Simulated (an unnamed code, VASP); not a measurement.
Hf5C3 in VASP and in the unnamed code

```
CELL_PARAMETERS angstrom
0.00000 4.11017 4.11017
4.11017 0.00000 4.11017
4.11017 4.11017 0.00000
ATOMIC_POSITIONS crystal
Hf 0.00000 0.00000 0.00000
Hf 0.62977 0.62977 0.62977
Hf 0.62977 0.62977 0.11069
Hf 0.62977 0.11069 0.62977
Hf 0.11069 0.62977 0.62977
C 0.25000 0.25000 0.25000
C 0.75000 0.75000 0.75000
C 0.50000 0.50000 0.50000
```

Alike in both runs: task relaxation of cell and atoms; functional PBE; k mesh 4 × 4 × 4; occupations gaussian, width 0.2 eV; no spin polarisation.

|  | VASP | unnamed code |
| --- | --- | --- |
| version | VASP 6.6.1 | unnamed code |
| potentials or method | VASP PAW PBE potentials, release 64 (Hf_pv, C), cutoff 600 eV | scalar-relativistic, plane waves, PAW |
| valence electrons in the cell | 62 | 142 |

```tsv
	VASP	unnamed code	unnamed code less VASP
gap on the k mesh at the Fermi level, each at its own relaxed structure (eV)	none	none	-
relaxed volume (Å³/atom)	25.32	25.28	-0.042
relaxed cell length with the largest relative difference (Å)	6.592	6.589	-0.0037
```

A gap of «none» marks a metal or a gap that the smearing closes. VASP's potentials hold 62 valence electrons a cell and the unnamed code's 142, so a difference there can come from the potentials and not from the codes.

Spin-orbit coupling is off throughout. Noted on VASP's run: the volume moved by over 15 %.

Run times:

- unnamed code: 51 s of wall time on 1 thread of an Intel Xeon 6975P-C (Granite Rapids), started by `dft run input.yaml --threads 1 --pin off --max-ram 2560MiB --backend cpu --events-out ev --progress --plain --runs-dir out`.

Each time is that of a single run on a shared host, so it is rough. The unnamed code's time covers its whole relaxation, of 8 steps. The unnamed code was a development build.
